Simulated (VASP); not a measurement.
Set up this calculation in VASP 6.6.1, as the native input.

```
Task                   : single point
Functional             : PBE
Potentials or basis    : VASP PAW PBE potentials, release 64 (Mn_sv)
Cutoff                 : 680 eV
k mesh                 : 12 × 12 × 17
Occupations            : fermi-dirac, width 0.1 eV
Spin                   : no spin polarisation
Dipole correction      : no
Further INCAR settings : ALGO = Normal; EDIFF = 1e-06; NBANDS = 30
```

The structure of Mn lies in POSCAR:

```
Mn
1.0
    3.7432432570      0.0000000000      0.0000000000
   -1.8716216285      3.2417437531      0.0000000000
    0.0000000000      0.0000000000      2.3477790045
Mn
3
Direct
    0.0000000000      0.0000000000      0.0000000000
    0.3333333333      0.6666666667      0.5000000000
    0.6666666667      0.3333333333      0.5000000000
```

This isn't the form of Mn at room conditions, which is a 58-atom cubic cell.

The input as run:

INCAR

```
ALGO = Normal
EDIFF = 1E-6
ENCUT = 680
GGA = PE
GGA_COMPAT = False
ISIF = 2
ISMEAR = -1
LASPH = True
LCHARG = False
LREAL = False
LWAVE = False
NBANDS = 30
NELM = 120
PREC = Accurate
SIGMA = 0.1
```

KPOINTS

```
k-points
0
Gamma
  12 12 17
```

Potentials or basis: VASP PAW PBE potentials, release 64 (Mn_sv).

The run is started by

```bash
$ cat potpaw_PBE.64/Mn_sv/POTCAR > POTCAR
$ mpirun -np 1 vasp_std > vasp.out
```

Results of the run:

The pressure is 44.2 GPa and the band gap on the k mesh is zero (an odd number of electrons rules out a gap without spin polarisation).

Caveat: the cell stands under pressure; the run has no spin polarisation.

Wall time 3.8 min on 1 thread of AMD EPYC 7R43 64-Core Processor (Zen 3) (shared host), peak memory 0.23 GiB.
